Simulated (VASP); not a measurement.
Write the native input for VASP 6.6.1 that does the following.

| Item | Value |
| --- | --- |
| Task | single point |
| Functional | PBEsol |
| Potentials or basis | VASP PAW PBE potentials, release 64 (C) |
| Cutoff | 600 eV |
| k mesh | 16 × 16 × 5 |
| Occupations | fermi-dirac, width 0.1 eV |
| Spin | no spin polarisation |
| Dipole correction | no |
| Further INCAR settings | ALGO = Normal; EDIFF = 1e-06; NBANDS = 16 |

The structure of C lies in POSCAR:

```
C
1.0
    1.2341882400     -2.1376973100      0.0000000000
    1.2341882400      2.1376973100      0.0000000000
    0.0000000000      0.0000000000      7.1020697507
C
4
Direct
    0.0833790000      0.9166210000      0.7531380000
    0.5833790000      0.4166210000      0.2468620000
    0.9166210000      0.0833790000      0.2468620000
    0.4166210000      0.5833790000      0.7531380000
```

The input as run:

INCAR

```
PREC = Accurate ; ENCUT = 600
EDIFF = 1E-6 ; ISMEAR = -1
SIGMA = 0.1 ; LREAL = False
LASPH = True ; NELM = 120
ALGO = Normal ; ISIF = 2
LWAVE = False ; LCHARG = True
GGA = PS ; LELF = True
LVHAR = True ; NBANDS = 16
GGA_COMPAT = False
```

KPOINTS

```
Automatic mesh
0
Gamma
  16 16 5
```

Potentials or basis: VASP PAW PBE potentials, release 64 (C).

The run is started by

```bash
$ cat potpaw_PBE.64/C/POTCAR > POTCAR
$ mpirun -np 1 vasp_std > vasp.out
```

It gave:

```yaml
Pressure: -2.7 GPa
Largest_force: 0.018 eV/Å
```

Caveat: this functional lacks dispersion, which binds layers or chains, so the pressure and a relaxed spacing across them are unreliable; the PAW data sets were made with another functional, which shifts forces and pressure a little.

Wall time 110 s on 1 thread of Intel Xeon 8259CL, on a shared host, peak memory 0.24 GiB.
